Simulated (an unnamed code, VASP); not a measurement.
## One calculation of InGaP2, two programs

```
CELL_PARAMETERS angstrom
3.90362 0.00000 0.00000
0.00000 3.90362 0.00000
0.00000 0.00000 5.52055
ATOMIC_POSITIONS crystal
In 0.50000 0.50000 0.50000
Ga 0.00000 0.00000 0.00000
P 0.50000 0.00000 0.75000
P 0.00000 0.50000 0.25000
```

Alike in both runs: task relaxation of cell and atoms; functional PBE; k mesh 4 × 4 × 4; occupations gaussian, width 0.1 eV; no spin polarisation.

|  | VASP | unnamed code |
| --- | --- | --- |
| version | VASP 6.6.1 | unnamed code |
| potentials or method | VASP PAW PBE potentials, release 64 (In_d, Ga_d, P), cutoff 600 eV | scalar-relativistic, plane waves, PAW |
| valence electrons in the cell | 36 | 36 |

```tsv
	VASP	unnamed code	unnamed code less VASP
gap on the k mesh at the Fermi level, each at its own relaxed structure (eV)	0.74	0.76	+0.021
relaxed volume (Å³/atom)	23.61	23.55	-0.065
relaxed cell length with the largest relative difference (Å)	5.720	5.709	-0.0113
```

Cost of the runs:

|  | VASP | unnamed code |
| --- | --- | --- |
| wall time | not given | 13 s |
| run on | 1 core | 1 thread |
| processor | Intel Xeon 6975P-C (Granite Rapids) | AMD EPYC 7R43 (Zen 3) |
| launch command | `mpirun -np 1 vasp_std > vasp.out` | `dft run input.yaml --threads 1 --pin off --max-ram 2560MiB --backend cpu --events-out ev --progress --plain --runs-dir out` |

Each run was timed once on a host shared with other jobs, which can slow it. The unnamed code's time covers its whole relaxation, of 4 steps. The unnamed code was a development build.
